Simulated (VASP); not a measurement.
# GaSb in VASP: relaxation of the atoms with PBE+D3(BJ)

Aim: the relaxation of the atoms of GaSb with PBE+D3(BJ).

All numbers are computed with VASP 6.6.1; they aren't measurements. Logs are shortened: lines on timing, memory, paths and dates and some standing lists are left out, and cuts for length are marked.

**1. The cell of the first run**

The cell holds a slab with vacuum, 4 atoms: a = 4.349 Å, b = 4.349 Å, c = 18.910 Å, α = 90.00°, β = 90.00°, γ = 120.00°.

**2. Relaxation of the atoms, PBE+D3(BJ) (layers slid over each other)**

The input, INCAR:

```
ALGO     = Normal         # electronic algorithm
DIPOL    = 0.5 0.5 0.349
EDIFF    = 1E-7           # SCF threshold, eV
EDIFFG   = -0.003         # ionic threshold
ENCUT    = 450            # plane-wave cutoff, eV
GGA      = PE             # functional
GGA_COMPAT= F            
IBRION   = 2              # ionic algorithm
IDIPOL   = 3            
ISIF     = 2              # what is computed and relaxed
ISMEAR   = 0              # smearing method
IVDW     = 12             # dispersion correction
LASPH    = T              # aspherical terms in the spheres
LCHARG   = F              # write CHGCAR
LDIPOL   = T            
LREAL    = F              # projectors in reciprocal space
LWAVE    = F              # write WAVECAR
NELM     = 120            # most SCF steps
NELMDL   = -8           
NELMIN   = 4            
NSW      = 40             # ionic steps
PREC     = Accurate       # precision mode
SIGMA    = 0.05           # smearing width, eV
```

The input, KPOINTS:

```
k-points
0
Gamma
  6 6 1
```

The input, POSCAR:

```
GaSb
1.0
    4.3491655207      0.0000000000      0.0000000000
   -2.1745827604      3.7664878262      0.0000000000
    0.0000000000      0.0000000000     18.9102906451
Ga Sb
2 2
Selective dynamics
Direct
    0.3333333333      0.6666666667      0.2854200025  F F T
    1.1111111111      0.5555555556      0.4611422224  F F T
    0.6666666667      0.3333333333      0.2379656709  F F F
    0.7777777778      0.8888888889      0.4126943409  F F T
```

Potentials or basis: VASP PAW PBE potentials, release 64 (Ga_d, Sb).

Started as:

```bash
$ cat potpaw_PBE.64/Ga_d/POTCAR potpaw_PBE.64/Sb/POTCAR > POTCAR
$ mpirun -np 1 vasp_std > vasp.out
```

OUTCAR:

```text
EDIFF = 1E-7
   EDIFFG = -0.003
   ENCUT = 450
   GGA = PE
   IBRION = 2
   ISIF = 2
   ISMEAR = 0
   IVDW = 12
   LASPH = T
   LREAL = F
   NELM = 120
   NELMDL = -8
   NELMIN = 4
   NSW = 40
   PREC = Accurate
 IVDW          = 12

 ion  position               nearest neighbor table
   1  0.333  0.667  0.285-   3 2.67   3 2.67   3 2.67   4 2.93
   2  0.111  0.556  0.461-   4 2.67   4 2.67   4 2.67
   3  0.667  0.333  0.238-   1 2.67   1 2.67   1 2.67
   4  0.778  0.889  0.413-   2 2.67   2 2.67   2 2.67   1 2.93

  LATTYP: Found a hexagonal cell.
 ALAT       =     4.3491655207
 C/A-ratio  =     4.3480273526

  Lattice vectors:

 A1 = (   4.3491655207,   0.0000000000,   0.0000000000)
 A2 = (  -2.1745827604,   3.7664878262,   0.0000000000)
 A3 = (   0.0000000000,   0.0000000000,  18.9102906451)

Analysis of symmetry for initial positions (statically):
=====================================================================
 Subroutine PRICEL returns:
 Original cell was already a primitive cell.

 Routine SETGRP: Setting up the symmetry group for a
 hexagonal supercell.

 Subroutine GETGRP returns: Found  2 space group operations
 (whereof  2 operations were pure point group operations)
 out of a pool of 24 trial point group operations.

The static configuration has the point symmetry C_1h.

Analysis of symmetry for dynamics (positions and initial velocities):
=====================================================================
 Subroutine PRICEL returns:
 Original cell was already a primitive cell.

 Routine SETGRP: Setting up the symmetry group for a
 hexagonal supercell.

 Subroutine GETGRP returns: Found  2 space group operations
 (whereof  2 operations were pure point group operations)
 out of a pool of 24 trial point group operations.

The dynamic configuration has the point symmetry C_1h.

Analysis of constrained symmetry for selective dynamics:
=====================================================================
 Subroutine PRICEL returns:
 Original cell was already a primitive cell.

 Routine SETGRP: Setting up the symmetry group for a
 hexagonal supercell.

 Subroutine GETGRP returns: Found  2 space group operations
 (whereof  2 operations were pure point group operations)
 out of a pool of 24 trial point group operations.

[... 102 lines left out ...]
   PSTRESS=    0.0 pullay stress
   NELECT =      36.0000    total number of electrons
   NUPDOWN=      -1.0000    fix difference up-down
   EMIN   =  10.00;   EMAX   =-10.00  energy-range for DOS
   EFERMI =   0.00;   METHOD = LEGACY
   ISMEAR =     0;   SIGMA  =   0.05  broadening in eV -4-tet -1-fermi 0-gaus
   EFERMI_NEDOS =   21; number of points for ismear=-14 and -15
   IALGO  =     38    algorithm
   IMIX   =      4    mixing-type and parameters
     AMIX     =   0.40;   BMIX     =  1.00
     AMIX_MAG =   1.60;   BMIX_MAG =  1.00
  volume/ion in A,a.u.               =      77.44       522.61
  Fermi-wavevector in a.u.,A,eV,Ry     =   0.798906  1.509713  8.683919  0.638250
  Thomas-Fermi vector in A             =   1.905907
   LORBIT       =      0    0 simple, 1 ext, 2 COOP (PROOUT), +10 PAW based schemes
   GGA     = PE    functional components
   LHFCALC =     F    Hartree Fock is set to
   AEXX    =    0.0000 exact exchange contribution
   IVDW    =    12    specifies the selected vdW correction
   LEPSILON=     F    determine dielectric tensor
   LRPA    =     F    only Hartree local field effects (RPA)
 conjugate gradient relaxation of ions
 non-spin polarized calculation
 Gauss-broadening in eV      SIGMA  =   0.05
  energy-cutoff  :      450.00
  volume of cell :      309.77
 maximum number of plane-waves:      6743
   NGX = 15   NGY = 15   NGZ = 65

--------------------------------------- Ionic step        1  -------------------------------------------

 number of electron      36.0000021 magnetization

 Free energy of the ion-electron system (eV)
  ---------------------------------------------------
  ext. energy  EPLUGINS =         0.00000000
  ---------------------------------------------------
  free energy    TOTEN  =       -13.30550121 eV

  energy without entropy =      -13.30546704  energy(sigma->0) =      -13.30548412

------------------------ aborting loop because EDIFF is reached ----------------------------------------

 Edisp (eV)   -0.92619

 E8    (eV) :    -0.4546
[... 111 lines left out ...]
  FREE ENERGIE OF THE ION-ELECTRON SYSTEM (eV)
  ---------------------------------------------------
  free  energy   TOTEN  =       -14.2341123127 eV

  energy  without entropy=      -14.2340851150  energy(sigma->0) =      -14.23409871

[... ionic steps 4 to 9 ...]

--------------------------------------- Ionic step       10  -------------------------------------------

 number of electron      36.0000008 magnetization

------------------------ aborting loop because EDIFF is reached ----------------------------------------
[... 79 lines left out ...]
--------------------------------------- Ionic step       12  -------------------------------------------

 number of electron      36.0000009 magnetization

 dipolmoment           0.000000      0.000000     -0.063226 electrons x Angstroem

 Free energy of the ion-electron system (eV)
  ---------------------------------------------------
  ext. energy  EPLUGINS =         0.00000000
  ---------------------------------------------------
  free energy    TOTEN  =       -13.30625537 eV

  energy without entropy =      -13.30624063  energy(sigma->0) =      -13.30624800

 E-fermi :  -1.0309     XC(G=0):  -4.0490

 val. band max:       -1.1403039273   @ k =   0.0000   0.0000   0.0000
 cond. band min:      -0.9165281935   @ k =   0.5000  -0.0000   0.0000
 fundamental gap:      0.2237757337
 Fermi energy:        -1.0309406775

 k-point     1 :       0.0000    0.0000    0.0000
  band No.  band energies     occupation
      1     -16.0306      2.00000
      2     -15.9963      2.00000
      3     -15.9958      2.00000
      4     -15.9458      2.00000
      5     -15.9403      2.00000
      6     -15.7995      2.00000
[... 314 lines left out ...]
     21       2.8411      0.00000
     22       3.5814      0.00000

------------------------ aborting loop because EDIFF is reached ----------------------------------------

 vacuum level on the upper side and lower side of the slab       (xc-potential included)        -0.346         0.333

 Edisp (eV)   -0.92817

 E8    (eV) :    -0.4556

  FORCE on cell =-STRESS in cart. coord.  units (eV):
  Direction    XX          YY          ZZ          XY          YZ          ZX
  --------------------------------------------------------------------------------------
  -------------------------------------------------------------------------------------
  Total      -0.74277    -0.32719    -0.05357    -0.35990    -0.05706    -0.09883
  in kB      -3.84169    -1.69228    -0.27707    -1.86144    -0.29511    -0.51114
  external pressure =       -1.94 kB  Pullay stress =        0.00 kB
[... 19 lines left out ...]
  FREE ENERGIE OF THE ION-ELECTRON SYSTEM (eV)
  ---------------------------------------------------
  free  energy   TOTEN  =       -14.2344288375 eV

  energy  without entropy=      -14.2344140976  energy(sigma->0) =      -14.23442147

 reached required accuracy - stopping structural energy minimisation

 vacuum level on the upper side and lower side of the slab         3.026         3.724
```

OSZICAR:

```text
N       E                     dE             d eps       ncg     rms          rms(c)
DAV:   1     0.198064376523E+03    0.19806E+03   -0.14355E+04   636   0.132E+03
DAV:   2     0.378194337314E+01   -0.19428E+03   -0.19043E+03   678   0.287E+02
DAV:   3    -0.128806081075E+02   -0.16663E+02   -0.16482E+02   706   0.909E+01
DAV:   4    -0.134817025042E+02   -0.60109E+00   -0.60057E+00   726   0.193E+01
[... 118 lines left out ...]
       N       E                     dE             d eps       ncg     rms          rms(c)
DAV:   1    -0.133062435795E+02   -0.83694E-05   -0.56856E-03   596   0.404E-01    0.580E-03
DAV:   2    -0.133062551683E+02   -0.11589E-04   -0.12384E-04   888   0.705E-02    0.234E-03
DAV:   3    -0.133062553967E+02   -0.22842E-06   -0.38523E-06   830   0.133E-02    0.136E-03
DAV:   4    -0.133062553673E+02    0.29410E-07   -0.24217E-07   502   0.403E-03
  12 F= -.14234429E+02 E0= -.14234421E+02  d E =-.521147E-05
```

CONTCAR:

```text
GaSb
   1.00000000000000
     4.3491655206999997    0.0000000000000000    0.0000000000000000
    -2.1745827603999999    3.7664878262000001    0.0000000000000000
     0.0000000000000000    0.0000000000000000   18.9102906451000017
  Ga              Sb
     2     2
Selective dynamics
Direct
     0.3333333332999970    0.6666666667000030    0.2853901061433660   F   F   T
     0.1111111111000014    0.5555555556000016    0.4590626463507704   F   F   T
     0.6666666667000030    0.3333333332999970    0.2379656709000031   F   F   F
     0.7777777777999972    0.8888888888999986    0.4129727250984737   F   F   T

  0.00000000E+00  0.00000000E+00  0.00000000E+00
  0.00000000E+00  0.00000000E+00  0.00000000E+00
  0.00000000E+00  0.00000000E+00  0.00000000E+00
  0.00000000E+00  0.00000000E+00  0.00000000E+00
```

It took 25 min on 1 thread of Intel Xeon 8259CL, shared host; peak memory 0.41 GiB.

Results:

| Quantity | Value |
| --- | --- |
| Free energy | -14.2344 eV |
| Energy gained by relaxing | 0.7 meV/atom |
| Ionic steps | 12 |
| Band gap on the k mesh | 0.22 eV (least direct gap 0.49 eV) |
| Dispersion energy per atom | -0.232 eV |

Step by step:
| step | energy change (eV) | largest force on free atoms (eV/Å) | pressure (GPa) |
| --- | --- | --- | --- |
| 1 | 0.0000 | 0.1290 | -0.28 |
| 2 | -0.0011 | 0.0995 | -0.26 |
| 3 | -0.0024 | 0.0389 | -0.23 |
| 4 | -0.0026 | 0.0101 | -0.22 |
| 5 | -0.0026 | 0.0111 | -0.22 |
| 6 | -0.0026 | 0.0110 | -0.22 |
| 7 | -0.0027 | 0.0101 | -0.21 |
| 8 | -0.0027 | 0.0123 | -0.20 |
| 9 | -0.0027 | 0.0096 | -0.20 |
| 10 | -0.0027 | 0.0060 | -0.19 |
| 11 | -0.0027 | 0.0056 | -0.19 |
| 12 | -0.0027 | 0.0014 | -0.19 |

Final structure:
```
Ga Sb
1.0
     4.34917    0.00000    0.00000
    -2.17458    3.76649    0.00000
     0.00000    0.00000   18.91029
Ga Sb
2 2
Cartesian
  0.0000 2.5110 5.3968
  -0.7249 2.0925 8.6810
  2.1746 1.2555 4.5000
  1.4497 3.3480 7.8094
```

Caveat: the cell differs from its parent crystal (layers slid over each other); semilocal functionals underestimate gaps, and a narrow one can read as zero; spin-orbit coupling is left out, which moves the levels of the heavy elements.
